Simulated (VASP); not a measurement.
# CoSi2 (fluorite type) (Fm-3m) in VASP: further runs

The runs below take CoSi2 (fluorite type) through single point, with r2SCAN.

Program: VASP 6.6.1. These are calculated values, not measurements. Logs are shortened: lines on timing, memory, paths and dates and some standing lists are left out, and cuts for length are marked.

## Step 1: The cell of the first run

The structure is cubic, space group Fm-3m (No. 225). Conventional cell: a = 4.763 Å, b = 4.763 Å, c = 4.763 Å, α = 90.00°, β = 90.00°, γ = 90.00°. Within 2.7 Å of Co (site symmetry m-3m) lie 8 Si at 2.06 Å. Si (site symmetry -43m) has 4 Co at 2.06 Å and 6 Si at 2.38 Å within 2.7 Å.

## Step 2: Single point, r2SCAN (9.01 Å³/atom)

Contents of POSCAR:

```
CoSi2
1.0
    0.0000000000      2.3816012544      2.3816012544
    2.3816012544      0.0000000000      2.3816012544
    2.3816012544      2.3816012544      0.0000000000
Co Si
1 2
Direct
    0.0000000000      0.0000000000      0.0000000000
    0.2500000000      0.2500000000      0.2500000000
    0.7500000000      0.7500000000      0.7500000000
```

Contents of INCAR.step1:

```
PREC     = Accurate       # precision mode
ENCUT    = 660            # plane-wave cutoff, eV
ISMEAR   = -1             # smearing method
SIGMA    = 0.05           # smearing width, eV
LREAL    = False          # projectors in reciprocal space
LASPH    = True           # aspherical terms in the spheres
NELM     = 120            # most SCF steps
NBANDS   = 16             # bands
GGA      = PE             # functional
ALGO     = Normal         # electronic algorithm
EDIFF    = 1E-5           # SCF threshold, eV
LWAVE    = True           # write WAVECAR
LCHARG   = False          # write CHGCAR
GGA_COMPAT= False
```

Contents of INCAR.step2:

```
PREC     = Accurate       # precision mode
ENCUT    = 660            # plane-wave cutoff, eV
EDIFF    = 1E-6           # SCF threshold, eV
ISMEAR   = -1             # smearing method
SIGMA    = 0.05           # smearing width, eV
LREAL    = False          # projectors in reciprocal space
LASPH    = True           # aspherical terms in the spheres
NELM     = 120            # most SCF steps
ALGO     = Normal         # electronic algorithm
ISIF     = 2              # what is computed and relaxed
LWAVE    = False          # write WAVECAR
LCHARG   = False          # write CHGCAR
METAGGA  = R2SCAN         # meta-GGA
LMIXTAU  = True         
NBANDS   = 16             # bands
ISTART   = 1            
GGA_COMPAT= False
```

Contents of KPOINTS:

```
regular mesh
0
Gamma
  11 11 11
```

Potentials or basis: VASP PAW PBE potentials, release 64 (Co, Si).

Started as:

```bash
cat potpaw_PBE.64/Co/POTCAR potpaw_PBE.64/Si/POTCAR > POTCAR
cp INCAR.step1 INCAR
mpirun -np 1 vasp_std > vasp.out
cp INCAR.step2 INCAR
mpirun -np 1 vasp_std > vasp.out
```

OUTCAR:

```text
PREC = Accurate
   ENCUT = 660
   EDIFF = 1E-6
   ISMEAR = -1
   LREAL = False
   LASPH = True
   NELM = 120
   ISIF = 2
   METAGGA = R2SCAN
   ISTART = 1

 ion  position               nearest neighbor table
   1  0.000  0.000  0.000-   3 2.06   3 2.06   3 2.06   2 2.06   3 2.06   2 2.06   2 2.06   2 2.06

   2  0.250  0.250  0.250-   1 2.06   1 2.06   1 2.06   1 2.06   3 2.38   3 2.38   3 2.38   3 2.38
                             3 2.38   3 2.38
   3  0.750  0.750  0.750-   1 2.06   1 2.06   1 2.06   1 2.06   2 2.38   2 2.38   2 2.38   2 2.38
                             2 2.38   2 2.38

  LATTYP: Found a face centered cubic cell.
 ALAT       =     4.7632025088

  Lattice vectors:

 A1 = (   0.0000000000,   2.3816012544,   2.3816012544)
 A2 = (   2.3816012544,   0.0000000000,   2.3816012544)
 A3 = (   2.3816012544,   2.3816012544,   0.0000000000)

Analysis of symmetry for initial positions (statically):
=====================================================================
 Subroutine PRICEL returns:
 Original cell was already a primitive cell.

 Routine SETGRP: Setting up the symmetry group for a
 face centered cubic supercell.

 Subroutine GETGRP returns: Found 48 space group operations
 (whereof 48 operations were pure point group operations)
 out of a pool of 48 trial point group operations.

The static configuration has the point symmetry O_h .

Analysis of symmetry for dynamics (positions and initial velocities):
=====================================================================
 Subroutine PRICEL returns:
 Original cell was already a primitive cell.

 Routine SETGRP: Setting up the symmetry group for a
 face centered cubic supercell.

 Subroutine GETGRP returns: Found 48 space group operations
 (whereof 48 operations were pure point group operations)
 out of a pool of 48 trial point group operations.

The dynamic configuration has the point symmetry O_h .

 Subroutine INISYM returns: Found 48 space group operations
 (whereof 48 operations are pure point group operations),
 and found     1 'primitive' translations

----------------------------------------------------------------------------------------

                                     Primitive cell

  volume of cell :      27.0170

  direct lattice vectors                    reciprocal lattice vectors
     0.000000000  2.381601254  2.381601254    -0.209942785  0.209942785  0.209942785
     2.381601254  0.000000000  2.381601254     0.209942785 -0.209942785  0.209942785
     2.381601254  2.381601254  0.000000000     0.209942785  0.209942785 -0.209942785

  length of vectors
     3.368092794  3.368092794  3.368092794     0.363631570  0.363631570  0.363631570

  position of ions in fractional coordinates (direct lattice)
     0.000000000  0.000000000  0.000000000
     0.250000000  0.250000000  0.250000000
     0.750000000  0.750000000  0.750000000

  ion indices of the primitive-cell ions
   primitive index   ion index
                 1           1
                 2           2
                 3           3

----------------------------------------------------------------------------------------

 KPOINTS: regular mesh

Automatic generation of k-mesh.
 Grid dimensions read from file:
 generate k-points for:   11   11   11

 Generating k-lattice:

  Cartesian coordinates                     Fractional coordinates (reciprocal lattice)
    -0.019085708  0.019085708  0.019085708     0.090909091  0.000000000  0.000000000
     0.019085708 -0.019085708  0.019085708     0.000000000  0.090909091  0.000000000
     0.019085708  0.019085708 -0.019085708     0.000000000  0.000000000  0.090909091

  Length of vectors
     0.033057415  0.033057415  0.033057415

  Shift w.r.t. Gamma in fractional coordinates (k-lattice)
     0.000000000  0.000000000  0.000000000

 Subroutine IBZKPT returns following result:
 ===========================================

 Found     56 irreducible k-points:

 Following reciprocal coordinates:
            Coordinates               Weight
  0.000000  0.000000  0.000000      1.000000
  0.090909  0.000000  0.000000      8.000000
  0.181818  0.000000  0.000000      8.000000
  0.272727  0.000000  0.000000      8.000000
  0.363636  0.000000  0.000000      8.000000
  0.454545  0.000000  0.000000      8.000000
[... 16 lines left out ...]
 -0.272727  0.181818  0.000000     24.000000
 -0.181818  0.181818  0.000000     12.000000
 [... further k-points ...]
   k-points           NKPTS =     56   k-points in BZ     NKDIM =     56   number of bands    NBANDS=     16
   number of dos      NEDOS =    301   number of ions     NIONS =      3
   total plane-waves  NPLWV =  21952
   dimension x,y,z NGX =    28 NGY =   28 NGZ =   28
   dimension x,y,z NGXF=    56 NGYF=   56 NGZF=   56
   ions per type =               1   2
   NGX,Y,Z   is equivalent  to a cutoff of  13.82, 13.82, 13.82 a.u.
   NGXF,Y,Z  is equivalent  to a cutoff of  27.64, 27.64, 27.64 a.u.
 SYSTEM =  unknown system
   PREC   = accura    normal or accurate (medium, high low for compatibility)
   ISTART =      1    job   : 0-new  1-cont  2-samecut
   ICHARG =      0    charge: 1-file 2-atom 10-const
   ISPIN  =      1    spin polarized calculation?
   LNONCOLLINEAR =      F non collinear calculations
   LSORBIT =      F    spin-orbit coupling
   LASPH  =      T    aspherical Exc in radial PAW
   ENCUT  =  660.0 eV  48.51 Ry    6.96 a.u.   7.06  7.06  7.06*2*pi/ulx,y,z
   NELM   =    120;   NELMIN=  2; NELMDL=  0     # of ELM steps
   EDIFF  = 0.1E-05   stopping-criterion for ELM
   LREAL  =      F    real-space projection
   EDIFFG = 0.1E-04   stopping-criterion for IOM
   NSW    =      0    number of steps for IOM
   IBRION =     -1    ionic relax: 0-MD 1-quasi-New 2-CG
   NFREE  =      0    steps in history (QN), initial steepest desc. (CG)
   ISIF   =      2    stress and relaxation
   ISYM   =      2    0-nonsym 1-usesym 2-fastsym
   POTIM  = 0.5000    time-step for ionic-motion
   TEBEG  =    0.0;   TEEND  =   0.0 temperature during run
   PSTRESS=    0.0 pullay stress
   NELECT =      17.0000    total number of electrons
   NUPDOWN=      -1.0000    fix difference up-down
   EMIN   =  10.00;   EMAX   =-10.00  energy-range for DOS
   EFERMI =   0.00;   METHOD = LEGACY
   ISMEAR =    -1;   SIGMA  =   0.05  broadening in eV -4-tet -1-fermi 0-gaus
   EFERMI_NEDOS =   21; number of points for ismear=-14 and -15
   IALGO  =     38    algorithm
   IMIX   =      4    mixing-type and parameters
     AMIX     =   0.40;   BMIX     =  1.00
     AMIX_MAG =   1.60;   BMIX_MAG =  1.00
  volume/ion in A,a.u.               =       9.01        60.77
  Fermi-wavevector in a.u.,A,eV,Ry     =   1.402853  2.651007 26.776209  1.967996
  Thomas-Fermi vector in A             =   2.525573
   LORBIT       =      0    0 simple, 1 ext, 2 COOP (PROOUT), +10 PAW based schemes
   METAGGA = R2SCAN    functional components
   LHFCALC =     F    Hartree Fock is set to
   AEXX    =    0.0000 exact exchange contribution
   IVDW    =     0    specifies the selected vdW correction
   LEPSILON=     F    determine dielectric tensor
   LRPA    =     F    only Hartree local field effects (RPA)
 non-spin polarized calculation
  energy-cutoff  :      660.00
  volume of cell :       27.02
 maximum number of plane-waves:      1049
   NGX = 15   NGY = 15   NGZ = 15

 number of electron      17.0000002 magnetization

 Free energy of the ion-electron system (eV)
  ---------------------------------------------------
  ext. energy  EPLUGINS =         0.00000000
  ---------------------------------------------------
  free energy    TOTEN  =       -28.75948565 eV

  energy without entropy =      -28.75706724  energy(sigma->0) =      -28.75827644

 E-fermi :  15.5686     XC(G=0): -14.3874

 val. band max:       15.5408983071   @ k =  -0.2727   0.2727   0.0000
 cond. band min:      15.7151939480   @ k =   0.2727   0.1818   0.0909
 fundamental gap:      0.1742956409
 Fermi energy:        15.5685849395

 k-point     1 :       0.0000    0.0000    0.0000
  band No.  band energies     occupation
      1      -1.3831      2.00000
      2       9.3124      2.00000
      3       9.3124      2.00000
      4       9.3124      2.00000
      5      11.9271      2.00000
      6      11.9271      2.00000
[... 8 lines left out ...]
     15      23.7502      0.00000
     16      23.7502      0.00000

 k-point     2 :       0.0909    0.0000    0.0000
  band No.  band energies     occupation
      1      -1.2112      2.00000
      2       9.0887      2.00000
      3       9.3750      2.00000
      4       9.3750      2.00000
      5      11.8725      2.00000
      6      11.8725      2.00000
[... 8 lines left out ...]
     15      22.7205      0.00000
     16      23.7432      0.00000

 k-point     3 :       0.1818    0.0000    0.0000
  band No.  band energies     occupation
      1      -0.7006      2.00000
      2       8.4187      2.00000
      3       9.5324      2.00000
      4       9.5324      2.00000
      5      11.7780      2.00000
      6      11.7780      2.00000
[... 8 lines left out ...]
     15      23.1443      0.00000
     16      25.2357      0.00000

 k-point     4 :       0.2727    0.0000    0.0000
  band No.  band energies     occupation
      1       0.1324      2.00000
      2       7.3130      2.00000
      3       9.6933      2.00000
      4       9.6933      2.00000
      5      11.8104      2.00000
      6      11.8104      2.00000
[... 8 lines left out ...]
     15      24.2360      0.00000
     16      27.0969      0.00000

 k-point     5 :       0.3636    0.0000    0.0000
  band No.  band energies     occupation
      1       1.2559      2.00000
      2       5.8651      2.00000
      3       9.7659      2.00000
      4       9.7659      2.00000
      5      12.0935      2.00000
      6      12.0935      2.00000
[... 8 lines left out ...]
     15      26.0773      0.00000
     16      28.9835      0.00000

 k-point     6 :       0.4545    0.0000    0.0000
  band No.  band energies     occupation
      1       2.5903      2.00000
      2       4.3084      2.00000
      3       9.7702      2.00000
      4       9.7702      2.00000
      5      12.2936      2.00000
      6      12.4812      2.00000
[... 8 lines left out ...]
     15      27.8882      0.00000
     16      30.8135      0.00000
[... 267 lines left out ...]
 k-point    21 :      -0.4545    0.1818    0.0000
  band No.  band energies     occupation
      1       3.5811      2.00000
      2       4.3132      2.00000
      3       8.8295      2.00000
      4      10.0223      2.00000
      5      11.1105      2.00000
      6      12.2772      2.00000
[... 8 lines left out ...]
     15      27.7210      0.00000
     16      29.6884      0.00000

 k-point    22 :      -0.3636    0.1818    0.0000
  band No.  band energies     occupation
      1       2.6960      2.00000
      2       5.2511      2.00000
      3       8.6280      2.00000
      4      10.2066      2.00000
      5      11.5315      2.00000
      6      11.6269      2.00000
[... 8 lines left out ...]
     15      27.3434      0.00000
     16      27.9772      0.00000

 k-point    23 :      -0.2727    0.1818    0.0000
  band No.  band energies     occupation
      1       1.4278      2.00000
      2       6.6490      2.00000
      3       8.6280      2.00000
      4      10.3665      2.00000
      5      11.0807      2.00000
      6      12.3335      2.00000
[... 8 lines left out ...]
     15      26.1425      0.00000
     16      28.5844      0.00000

 k-point    24 :      -0.1818    0.1818    0.0000
  band No.  band energies     occupation
      1       0.4099      2.00000
      2       7.6084      2.00000
      3       8.9283      2.00000
      4      10.1484      2.00000
      5      11.0881      2.00000
      6      12.2800      2.00000
[... 8 lines left out ...]
     15      25.9057      0.00000
     16      27.7861      0.00000

 [... further k-points ...]

------------------------ aborting loop because EDIFF is reached ----------------------------------------

  FORCE on cell =-STRESS in cart. coord.  units (eV):
  Direction    XX          YY          ZZ          XY          YZ          ZX
  --------------------------------------------------------------------------------------
  -------------------------------------------------------------------------------------
  Total       22.3716972     22.3716972     22.3716972     -0.0000000      0.0000000     -0.0000000
  in kB     1326.6988995   1326.6988995   1326.6988995     -0.0000000      0.0000000     -0.0000000
  external PRESSURE =    1326.6988995 kB  Pullay stress =       0.0000000 kB

 VOLUME and BASIS-vectors are now :
 -----------------------------------------------------------------------------
  energy-cutoff  :      660.00
  volume of cell :       27.02
      direct lattice vectors                 reciprocal lattice vectors
     0.000000000  2.381601254  2.381601254    -0.209942785  0.209942785  0.209942785
     2.381601254  0.000000000  2.381601254     0.209942785 -0.209942785  0.209942785
     2.381601254  2.381601254  0.000000000     0.209942785  0.209942785 -0.209942785

 POSITION                                       TOTAL-FORCE (eV/Angst)
 -----------------------------------------------------------------------------------
      0.00000      0.00000      0.00000        -0.000000     -0.000000      0.000000
      1.19080      1.19080      1.19080        -0.000000     -0.000000      0.000000
      3.57240      3.57240      3.57240         0.000000      0.000000     -0.000000
 -----------------------------------------------------------------------------------
    total drift:                               -0.000000     -0.000000      0.000000

  FREE ENERGIE OF THE ION-ELECTRON SYSTEM (eV)
  ---------------------------------------------------
  free  energy   TOTEN  =       -28.7594856504 eV

  energy  without entropy=      -28.7570672355  energy(sigma->0) =      -28.75827644
```

It took 2.8 min on 1 thread of Intel Xeon 8481C, shared host; peak memory 0.18 GiB.

Results:

```yaml
Free_energy: -28.7595 eV
Pressure: 132.7 GPa
Band_gap_on_the_k_mesh: zero (an odd number of electrons rules out a gap without spin polarisation)
```

Caveat: the cell stands under pressure; the PAW data sets were made with another functional, which shifts forces and pressure a little; an odd number of electrons without spin polarisation forces a metal; a magnetic or distorted state may lie lower. Spin polarisation is off, so any magnetic state and its effect on volume and gap are missing.

(Part 1 of 2 ends here.)

The gap in the log of VASP goes by the Fermi energy; the results here count the filled bands.